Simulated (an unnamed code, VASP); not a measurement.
**Two plane-wave programs on SnTe**

```
CELL_PARAMETERS angstrom
0.00000 3.31433 2.99867
3.31433 0.00000 2.99867
3.31433 3.31433 0.00000
ATOMIC_POSITIONS crystal
Sn 0.00000 0.00000 0.00000
Te 0.50000 0.50000 0.50000
```

Change from the starting cell: strain +0.050 along x and y, -0.050 along z, atoms carried along.

Alike in both runs: task single point; functional PBEsol; k mesh 10 × 10 × 10; occupations gaussian, width 0.03 eV; no spin polarisation.

```csv
,VASP,unnamed code
version,VASP 6.6.1,unnamed code
potentials or method,"VASP PAW PBE potentials, release 64 (Sn_d, Te)","scalar-relativistic, plane waves, PAW"
plane-wave cutoff (eV),500,420
valence electrons in the cell,20,30
```

VASP gave:

- gap on the k mesh at the Fermi level (eV): 0.24
- least direct gap on the mesh (eV): 0.33
- pressure (GPa): -1.1
- traceless stress, the component that is largest in VASP (GPa): 8.40

What did the unnamed code give for the same quantities?

gap on the k mesh at the Fermi level (eV): 0.24; least direct gap on the mesh (eV): 0.34; pressure (GPa): -1.1; traceless stress, the component that is largest in VASP (GPa): 8.36.

VASP's potentials were made for PBE, not for PBEsol. VASP's potentials hold 20 valence electrons a cell and the unnamed code's 30, so a difference there can come from the potentials and not from the codes.

Neither program's run includes spin-orbit coupling.

How long it took:

|  | VASP | unnamed code |
| --- | --- | --- |
| wall time | not given | 6.5 s |
| run on | 1 core | 1 thread |
| processor | AMD EPYC 9R45 (Zen 5) | Arm Neoverse V2 |
| launch command | `mpirun -np 1 vasp_std > vasp.out` | `dft run input.yaml --threads 1 --pin off --max-ram 2560MiB --backend cpu --events-out ev --progress --plain --runs-dir out` |

Each time is that of a single run on a host shared with other jobs, which can slow it. A time includes anything else that the run computed. The unnamed code was a development build.
